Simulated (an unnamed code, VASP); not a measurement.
# One calculation of ZrB2, two programs

File POSCAR:

```
ZrB2
1.0
    3.1700000000      0.0000000000      0.0000000000
   -1.5850000000      2.7453005300      0.0000000000
    0.0000000000      0.0000000000      3.5330000000
Zr B
1 2
Direct
    0.0000000000      0.0000000000      0.0000000000
    0.6666666667      0.3333333333      0.5000000000
    0.3333333333      0.6666666667      0.5000000000
```

File INCAR.step1:

```
PREC = Accurate ; ENCUT = 520
ISMEAR = -1 ; SIGMA = 0.05
LREAL = F ; LASPH = T
NELM = 60 ; NBANDS = 16
GGA = PE ; ALGO = Normal
EDIFF = 1E-4 ; LWAVE = T
LCHARG = F
```

INCAR.step2

```
PREC = Accurate ; ENCUT = 520
EDIFF = 1E-6 ; ISMEAR = -1
SIGMA = 0.05 ; LREAL = F
LASPH = T ; NELM = 60
ALGO = Normal ; ISIF = 2
LWAVE = F ; LCHARG = F
METAGGA = R2SCAN ; LMIXTAU = T
NBANDS = 16 ; ISTART = 1
```

KPOINTS

```
Automatic mesh
0
Gamma
  6 6 4
```

input.yaml

```yaml
crystal:
  lattice:
    - [3.17, 0.0, 0.0]
    - [-1.585, 2.74530053, 0.0]
    - [0.0, 0.0, 3.533]
  atoms:
    - { symbol: Zr, position: [0.0, 0.0, 0.0] }
    - { symbol: B, position: [0.6666666667, 0.3333333333, 0.5] }
    - { symbol: B, position: [0.3333333333, 0.6666666667, 0.5] }
hamiltonian:
  xc: r2scan
  pseudopotentials: { kind: paw }
kpoints:
  mp_grid: { grid: [6, 6, 4] }
  band_path:
    path:
      - [[0.0, 0.0, 0.0], [0.5, 0.0, 0.0], [0.3333333333, 0.3333333333, 0.0], [0.0, 0.0, 0.0], [0.0, 0.0, 0.5], [0.5, 0.0, 0.5], [0.3333333333, 0.3333333333, 0.5], [0.0, 0.0, 0.5]]
      - [[0.5, 0.0, 0.5], [0.5, 0.0, 0.0]]
      - [[0.3333333333, 0.3333333333, 0.0], [0.3333333333, 0.3333333333, 0.5]]
    npoints: 14
scf:
  occupations: { method: fermi_dirac, width: 0.05 }
  n_extra_bands: 7
output:
  forces: true
  stress: true
  eigenvalues: true
  fatbands: false
  write_density: true
  write_potential: true
  elf: true
  volumetric_format: npy
```

Alike in both runs: functional r2SCAN; k mesh 6 × 6 × 4; occupations fermi-dirac, width 0.05 eV; no spin polarisation.

|  | VASP | unnamed code |
| --- | --- | --- |
| version | VASP 6.6.1 | unnamed code |
| potentials or method | VASP PAW PBE potentials, release 64 (Zr_sv, B) | unnamed-code PAW |
| plane-wave cutoff (eV) | 520 | 500 |
| valence electrons in the cell | 18 | 18 |
| task | single point | band structure |

The unnamed code gave:

* gap on the k mesh at the Fermi level (eV): none
* pressure (GPa): 1.0
* traceless stress, the component that is largest in VASP (GPa): -0.26

Which values does VASP return?

gap on the k mesh at the Fermi level (eV): none; pressure (GPa): 1.1; traceless stress, the component that is largest in VASP (GPa): -0.25.

VASP's potentials were made for PBE, not for r2SCAN. A gap of «none» marks a metal or a gap that the smearing closes.

The k mesh is coarse, so the values compare programs but aren't converged.

Run times:

- unnamed code: 3.4 s of wall time on 2 threads of an Arm Neoverse V1, started by `dft run input.yaml --threads 2 --pin off --max-ram 5632MiB --backend cpu --events-out ev --progress --plain --runs-dir out`.

Each time is that of a single run on a host shared with other jobs, which can slow it. A time includes anything else that the run computed. The unnamed code was a development build.
